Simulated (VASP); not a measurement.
# Si (Imma) in VASP: further runs, part 2 of 2

VASP 6.6.1. The steps go on from the part before.

## Step 4: Single point, PBEsol (strained cell)

Contents of INCAR:

```
SYSTEM = Si
PREC = Accurate ; ENCUT = 500
EDIFF = 1E-6 ; ISMEAR = 0
SIGMA = 0.02 ; LREAL = .FALSE.
LASPH = .TRUE. ; NELM = 120
ALGO = Normal ; ISIF = 2
LWAVE = .FALSE. ; LCHARG = .FALSE.
GGA = PS ; NBANDS = 11
GGA_COMPAT = .FALSE.
```

Contents of KPOINTS:

```
Automatic mesh
0
G
  10 10 10
  0 0 0
```

Contents of POSCAR:

```
Si
1.0
    0.0212946715      2.7108588908      2.6895642193
    2.7108588908      0.0212946715      2.6895642193
    2.7321535623      2.7321535623      0.0000000000
Si
2
Direct
    0.0011229877      0.0011229877     -0.0011229877
    0.2488770123      0.2488770123      0.2511229877
```

Potentials or basis: VASP PAW PBE potentials, release 64 (Si).

Run with:

```bash
$ cat potpaw_PBE.64/Si/POTCAR > POTCAR
$ mpirun -np 1 vasp_std > vasp.out
```

OUTCAR:

```text
SYSTEM = Si
   PREC = Accurate
   ENCUT = 500
   EDIFF = 1E-6
   ISMEAR = 0
   LREAL = .FALSE.
   LASPH = .TRUE.
   NELM = 120
   ISIF = 2
   GGA = PS

 ion  position               nearest neighbor table
   1  0.001  0.001  0.999-   2 2.34   2 2.34   2 2.35   2 2.35
   2  0.249  0.249  0.251-   1 2.34   1 2.34   1 2.35   1 2.35

  LATTYP: Found a body centered orthorhombic cell.
 ALAT       =     3.8036181958
 B/A-ratio  =     1.0158350348
 C/A-ratio  =     1.4142135624

  Lattice vectors:

 A1 = (   2.7108588908,   0.0212946715,  -2.6895642193)
 A2 = (  -2.7108588908,  -0.0212946715,  -2.6895642193)
 A3 = (   0.0212946715,   2.7108588908,   2.6895642193)

Analysis of symmetry for initial positions (statically):
=====================================================================
 Subroutine PRICEL returns:
 Original cell was already a primitive cell.

 Routine SETGRP: Setting up the symmetry group for a
 body centered orthorhombic supercell.

 Subroutine GETGRP returns: Found  8 space group operations
 (whereof  4 operations were pure point group operations)
 out of a pool of  8 trial point group operations.

The static configuration has the point symmetry C_2v.
[... 176 lines left out ...]
      5       8.3672      0.00000
      6       8.4007      0.00000
      7       8.5428      0.00000
      8       9.4193      0.00000
      9      13.5477      0.00000
     10      13.6877      0.00000
     11      13.6890      0.00000
[... 309 lines left out ...]
 k-point    24 :       0.4000    0.3000    0.0000
  band No.  band energies     occupation
      1      -3.9425      2.00000
      2       0.5210      2.00000
      3       3.0417      2.00000
      4       3.3002      2.00000
      5       6.7521      0.00000
      6       8.0976      0.00000
      7      12.9050      0.00000
      8      12.9776      0.00000
      9      16.3724      0.00000
     10      16.8158      0.00000
     11      18.0528      0.00000

 [... further k-points ...]

------------------------ aborting loop because EDIFF is reached ----------------------------------------

  FORCE on cell =-STRESS in cart. coord.  units (eV):
  Direction    XX          YY          ZZ          XY          YZ          ZX
  --------------------------------------------------------------------------------------
  -------------------------------------------------------------------------------------
  Total        0.3159445      0.3159445      0.4918495     -0.2882858      0.0000000      0.0000000
  in kB       12.8062619     12.8062619     19.9362687    -11.6851656      0.0000000      0.0000000
  external PRESSURE =      15.1829308 kB  Pullay stress =       0.0000000 kB

 VOLUME and BASIS-vectors are now :
 -----------------------------------------------------------------------------
  energy-cutoff  :      500.00
  volume of cell :       39.53
      direct lattice vectors                 reciprocal lattice vectors
     0.021294672  2.710858891  2.689564219    -0.185903722  0.185903722  0.185903722
     2.710858891  0.021294672  2.689564219     0.185903722 -0.185903722  0.185903722
     2.732153562  2.732153562  0.000000000     0.183005819  0.183005819 -0.185903722

 POSITION                                       TOTAL-FORCE (eV/Angst)
 -----------------------------------------------------------------------------------
      2.73215      2.73215      0.00604         0.000000      0.000000      0.000484
      1.36608      1.36608      1.33874         0.000000      0.000000     -0.000484
 -----------------------------------------------------------------------------------
    total drift:                               -0.000000     -0.000000      0.000000

  FREE ENERGIE OF THE ION-ELECTRON SYSTEM (eV)
  ---------------------------------------------------
  free  energy   TOTEN  =       -11.4869806993 eV

  energy  without entropy=      -11.4869806993  energy(sigma->0) =      -11.48698070
```

OSZICAR:

```text
N       E                     dE             d eps       ncg     rms          rms(c)
DAV:   1     0.515290169461E+01    0.51529E+01   -0.31097E+03  3762   0.542E+02
DAV:   2    -0.112029060618E+02   -0.16356E+02   -0.15465E+02  5059   0.819E+01
DAV:   3    -0.117150754978E+02   -0.51217E+00   -0.51073E+00  4811   0.121E+01
DAV:   4    -0.117188679469E+02   -0.37924E-02   -0.37919E-02  4436   0.133E+00
DAV:   5    -0.117189040726E+02   -0.36126E-04   -0.36125E-04  4777   0.121E-01    0.505E+00
DAV:   6    -0.115585094682E+02    0.16039E+00   -0.88375E-02  4302   0.119E+00    0.303E+00
DAV:   7    -0.114863446631E+02    0.72165E-01   -0.15554E-01  4327   0.167E+00    0.195E-01
DAV:   8    -0.114869084209E+02   -0.56376E-03   -0.62201E-03  4374   0.441E-01    0.851E-02
DAV:   9    -0.114869694713E+02   -0.61050E-04   -0.10254E-04  4798   0.661E-02    0.578E-02
DAV:  10    -0.114869808195E+02   -0.11348E-04   -0.11751E-05  4462   0.185E-02    0.536E-03
DAV:  11    -0.114869806993E+02    0.12021E-06   -0.11101E-06  4471   0.520E-03
   1 F= -.11486981E+02 E0= -.11486981E+02  d E =-.614813E-31
```

stdout:

```text
POSCAR found type information on POSCAR Si
 POSCAR found :  1 types and       2 ions
 scaLAPACK will be used
 -----------------------------------------------------------------------------
|                                                                             |
|                                                                             |
|     You enforced a specific xc type in the INCAR file but a different       |
|     I HOPE YOU KNOW WHAT YOU ARE DOING!                                     |
|                                                                             |
 -----------------------------------------------------------------------------

 LDA part: xc-table for (Slater+PW92), standard interpolation
 POSCAR, INCAR and KPOINTS ok, starting setup
 FFT: planning ... GRIDC
 FFT: planning ... GRID_SOFT
 FFT: planning ... GRID
 WAVECAR not read
 entering main loop
```

It took 48 s on 1 thread of Intel Xeon 8259CL, shared host; peak memory 0.18 GiB.

What came out:

```
Free energy            : -11.4870 eV
Pressure               : 1.5 GPa
Band gap on the k mesh : 0.32 eV (least direct gap 2.39 eV)
```

Caveat: the cell differs from its parent crystal (strained cell); the PAW data sets were made with another functional, which shifts forces and pressure a little. A k mesh can miss the band edges.

## Step 5: Relaxation of the atoms, PBEsol (strained cell)

Contents of INCAR:

```
SYSTEM = Si
  PREC = Accurate
  ENCUT = 450
  EDIFF = 1E-7
  ISMEAR = 0
  SIGMA = 0.02
  LREAL = .False.
  LASPH = .True.
  NELM = 120
  ALGO = Normal
  ISIF = 2
  LWAVE = .False.
  LCHARG = .False.
  GGA = PS
  IBRION = 2
  NSW = 60
  EDIFFG = -0.002
  GGA_COMPAT = .False.
  NELMIN = 4
```

Contents of KPOINTS:

```
regular mesh
0
Gamma
  10 10 10
  0 0 0
```

Contents of POSCAR:

```
Si
1.0
    0.0217338523      2.7112980716      2.6895642193
    2.7112980716      0.0217338523      2.6895642193
    2.7330319238      2.7330319238      0.0000000000
Si
2
Direct
    0.0000000000      0.0000000000      0.0000000000
    0.2500000000      0.2500000000      0.2500000000
```

Run with:

```bash
$ cat potpaw_PBE.64/Si/POTCAR > POTCAR
$ mpirun -np 1 vasp_std > vasp.out
```

Wall time 64 s (1 thread of Intel Xeon 8259CL, shared host); peak memory 0.17 GiB.

It converged, with:

* Free energy: -11.4872 eV
* Energy gained by relaxing: 0.5 meV/atom
* Ionic steps: 3
* Pressure after relaxing: 1.5 GPa
* Band gap on the k mesh: 0.32 eV (least direct gap 2.38 eV)

Stress tensor (GPa, compression positive):
```
 1.24 -1.19  0.00
-1.19  1.24  0.00
 0.00  0.00  1.97
```

Step by step:
| step | energy change (eV) | largest force (eV/Å) | pressure (GPa) |
| --- | --- | --- | --- |
| 1 | 0.0000 | 0.1696 | 1.51 |
| 2 | -0.0009 | 0.0550 | 1.48 |
| 3 | -0.0010 | 0.0001 | 1.48 |

Final structure:
```
Si
1.0
     0.02173    2.71130    2.68956
     2.71130    0.02173    2.68956
     2.73303    2.73303    0.00000
Si
2
Direct
  0.00115 0.00115 0.99885
  0.24885 0.24885 0.25115
```

Levels at points of the mesh, in eV from the valence-band top:
```
           k point  band 1  band 2  band 3  band 4  band 5  band 6  band 7  band 8
(0.00, 0.00, 0.00)  -12.14   -0.16   -0.03    0.00    2.38    2.42    2.56    3.43
(0.50, 0.00, 0.00)   -9.72   -7.12   -1.39   -1.26    1.36    3.10    3.24    7.41
(0.50, 0.50, 0.00)   -7.93   -7.87   -3.12   -2.90    0.34    0.58   10.05   10.16
(0.00, 0.00, 0.50)   -9.80   -7.15   -1.24   -1.22    1.53    3.24    3.25    7.53
(0.50, 0.00, 0.50)   -7.95   -7.95   -2.95   -2.95    0.52    0.52   10.08   10.08
```

Caveat: the cell differs from its parent crystal (strained cell); the PAW data sets were made with another functional, which shifts forces and pressure a little. A k mesh can miss the band edges.

## Step 6: Summary

```csv
task,cell,cutoff (eV),gap on the mesh (eV),pressure (GPa)
single point,"a = 3.819, b = 3.819, c = 3.865 Å, angles 59.6, 59.6, 59.7°, 2 atoms, atomic positions A",500,0.32,1.5
single point,"a = 3.819, b = 3.819, c = 3.863 Å, angles 59.6, 59.6, 59.7°, 2 atoms, atomic positions A",500,0.32,1.5
single point,"a = 3.819, b = 3.819, c = 3.864 Å, angles 59.6, 59.6, 59.7°, 2 atoms, atomic positions A",500,0.32,1.5
relaxation of the atoms,"atoms relaxed from a = 3.819, b = 3.819, c = 3.865 Å, angles 59.6, 59.6, 59.7°, 2 atoms, atomic positions B",450,0.32,1.5
```

Alike in all rows: level PBEsol; potentials or basis VASP PAW PBE potentials, release 64 (Si); no spin polarisation; k mesh 10 × 10 × 10; smearing gaussian 0.02 eV.

Caveats: the PAW data sets were made with another functional, which shifts forces and pressure a little.

Total energies depend on the potentials used, so only differences within one code and one set of settings carry meaning.
